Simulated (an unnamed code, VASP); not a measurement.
NaWF3: VASP beside the unnamed code

Contents of INCAR:

```
  PREC = Accurate
  ENCUT = 600
  EDIFF = 1E-6
  ISMEAR = 0
  SIGMA = 0.1
  LREAL = F
  LASPH = T
  NELM = 150
  ALGO = Normal
  ISIF = 3
  LWAVE = F
  LCHARG = F
  ISPIN = 2
  MAGMOM = 0.01 4.1 0.56 0.56 0.56
  LORBIT = 11
  LMAXMIX = 4
  GGA = PE
  IBRION = 2
  NSW = 90
  EDIFFG = -0.04
```

Contents of KPOINTS:

```
Automatic mesh
0
Gamma
  6 6 4
```

The input POSCAR:

```
NaWF3
1.0
    4.0998500400      0.0000000000      0.0000000000
   -2.0499250200      3.5505742900      0.0000000000
    0.0000000000      0.0000000000      5.3786779300
Na W F
1 1 3
Direct
    0.0000000000      0.0000000000      0.5000000000
    0.0000000000      0.0000000000      0.0000000000
    0.5000000000      0.0000000000      0.5000000000
    0.0000000000      0.5000000000      0.5000000000
    0.5000000000      0.5000000000      0.5000000000
```

Input for the unnamed code:

```yaml
crystal:
  lattice:
    - [4.09985004, 0.0, 0.0]
    - [-2.04992502, 3.55057429, 0.0]
    - [0.0, 0.0, 5.37867793]
  atoms:
    - { symbol: Na, position: [0.0, 0.0, 0.5] }
    - { symbol: W, position: [0.0, 0.0, 0.0] }
    - { symbol: F, position: [0.5, 0.0, 0.5] }
    - { symbol: F, position: [0.0, 0.5, 0.5] }
    - { symbol: F, position: [0.5, 0.5, 0.5] }
basis:
  ecutwfc: 420
kpoints:
  mp_grid: { grid: [6, 6, 4] }
hamiltonian:
  xc: pbe
scf:
  occupations: { method: gaussian, width: 0.1 }
  lower_state_search: "off"
output:
  forces: true
  stress: true
  eigenvalues: true
  populations: true
magnetization:
  spin_polarized: true
relax:
  adjacent_minimum: "off"
  f_tol: 0.04
  max_steps: 70
  cell: { stress_tol: 0.4 }
```

Alike in both runs: task relaxation of cell and atoms; functional PBE; k mesh 6 × 6 × 4; occupations gaussian, width 0.1 eV; collinear spin.

|  | VASP | unnamed code |
| --- | --- | --- |
| version | VASP 6.6.1 | unnamed code |
| potentials or method | VASP PAW PBE potentials, release 64 (Na_pv, W_sv, F) | scalar-relativistic, plane waves, PAW |
| plane-wave cutoff (eV) | 600 | 420 |
| valence electrons in the cell | 42 | 44 |

VASP gave:

```
gap on the k mesh at the Fermi level, each at its own relaxed structure (eV)  : none
net moment per atom (μB)                                                      : 1.35
size of the moment on the site where the two differ most (μB)                 : 0.47
relaxed volume (Å³/atom)                                                      : 22.11
relaxed length of the cell vector where the two differ most in proportion (Å) : 5.945
```

Problem. Which values does the unnamed code return?

Solution. gap on the k mesh at the Fermi level, each at its own relaxed structure (eV): none; net moment per atom (μB): 1.36; size of the moment on the site where the two differ most (μB): 0.51; relaxed volume (Å³/atom): 22.76; relaxed length of the cell vector where the two differ most in proportion (Å): 6.006.

Site moments also hang on the region over which each program counts them. A gap of «none» marks a metal or a gap that the smearing closes. VASP's potentials hold 42 valence electrons a cell and the unnamed code's 44, so a difference there can come from the potentials and not from the codes. The unnamed code's warnings: no starting moments.

Spin-orbit coupling is off throughout. Noted on VASP's run: the volume moved by over 15 %.

Time and hardware:

- unnamed code: 56 s of wall time on 1 thread of an AMD EPYC 7B13 (Zen 3), started by `dft run input.yaml --threads 1 --pin off --max-ram 2560MiB --backend cpu --events-out ev --progress --plain --runs-dir out`.

Each time is that of a single run on a shared host, so it is rough. The unnamed code's time covers its whole relaxation, of 10 steps. The unnamed code was a development build. These times show the scale of the cost.
